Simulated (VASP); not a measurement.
Set up this calculation in VASP 6.6.1, as the native input.

```yaml
Task: single point
Functional: LDA
Potentials_or_basis: VASP PAW LDA potentials, release 64 (Na_pv, Ca_sv)
Cutoff: 500 eV
k_mesh: 3 × 3 × 3
Occupations: fermi-dirac, width 0.05 eV
Spin: no spin polarisation
Dipole_correction: no
Further_INCAR_settings: ALGO = Normal; EDIFF = 1e-06; NBANDS = 26
```

The structure of NaCa3 lies in POSCAR:

```
NaCa3
1.0
    6.0954811829      0.0000000000      0.0000000000
    0.0000000000      6.0954811829      0.0000000000
    0.0000000000      0.0000000000      6.0954811829
Na Ca
1 3
Direct
    0.0000000000      0.0000000000      0.0000000000
    0.5000000000      0.0000000000      0.0000000000
    0.0000000000      0.0000000000      0.5000000000
    0.0000000000      0.5000000000      0.0000000000
```

These files were run (other wordings do the same):

INCAR

```
ALGO = Normal
EDIFF = 1E-6
ENCUT = 500
GGA = CA
GGA_COMPAT = False
ISIF = 2
ISMEAR = -1
LASPH = True
LCHARG = False
LREAL = False
LWAVE = False
NBANDS = 26
NELM = 120
PREC = Accurate
SIGMA = 0.05
```

KPOINTS

```
k-points
0
Gamma
  3 3 3
```

Potentials or basis: VASP PAW LDA potentials, release 64 (Na_pv, Ca_sv).

Launch:

```sh
$ cat potpaw_LDA.64/Na_pv/POTCAR potpaw_LDA.64/Ca_sv/POTCAR > POTCAR
$ mpirun -np 1 vasp_std > vasp.out
```

It gave:

- Pressure: 0.0 GPa
- Band gap on the k mesh: zero (an odd number of electrons rules out a gap without spin polarisation)

It took 7.8 s on 1 thread of Intel Xeon 8481C, on a shared host, peak memory 0.24 GiB.
